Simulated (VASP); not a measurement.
A run of VASP 6.6.1 is set up as follows.

Contents of INCAR:

```
PREC = Accurate
ENCUT = 500
EDIFF = 1E-6
ISMEAR = 0
SIGMA = 0.2
LREAL = F
LASPH = T
NELM = 120
ALGO = Normal
ISIF = 2
LWAVE = F
LCHARG = F
GGA = PE
NBANDS = 38
GGA_COMPAT = F
```

Contents of KPOINTS:

```
Automatic mesh
0
Gamma
  4 4 4
```

The input POSCAR:

```
Si4Ge2Ru
1.0
    0.0000000000      4.2350105736      4.2350105736
    4.2350105736      0.0000000000      4.2350105736
    4.2350105736      4.2350105736      0.0000000000
Si Ge Ru
4 2 1
Direct
    0.8469930018      0.8469930018      0.8469930018
    0.8469930018      0.8469930018      0.4590209946
    0.8469930018      0.4590209946      0.8469930018
    0.4590209946      0.8469930018      0.8469930018
    0.2500000000      0.2500000000      0.2500000000
    0.0000000000      0.0000000000      0.0000000000
    0.5000000000      0.5000000000      0.5000000000
```

Potentials or basis: VASP PAW PBE potentials, release 64 (Si, Ge_d, Ru_pv).

Launch:

```sh
$ cat potpaw_PBE.64/Si/POTCAR potpaw_PBE.64/Ge_d/POTCAR potpaw_PBE.64/Ru_pv/POTCAR > POTCAR
$ mpirun -np 1 vasp_std > vasp.out
```

(1) Predict the band gap on the k mesh.

(2) Estimate the largest force.

(3) What does it give for the pressure?

## Answers

(1) zero (bands 29 and 30 overlap by 0.50 eV).

(2) 0.008 eV/Å.

(3) 0.0 GPa.

Cost: the PBE single point behind this (7 atoms in its input) took 47 s of wall time on one MPI rank of Intel Xeon 8481C. The host was shared with other jobs.
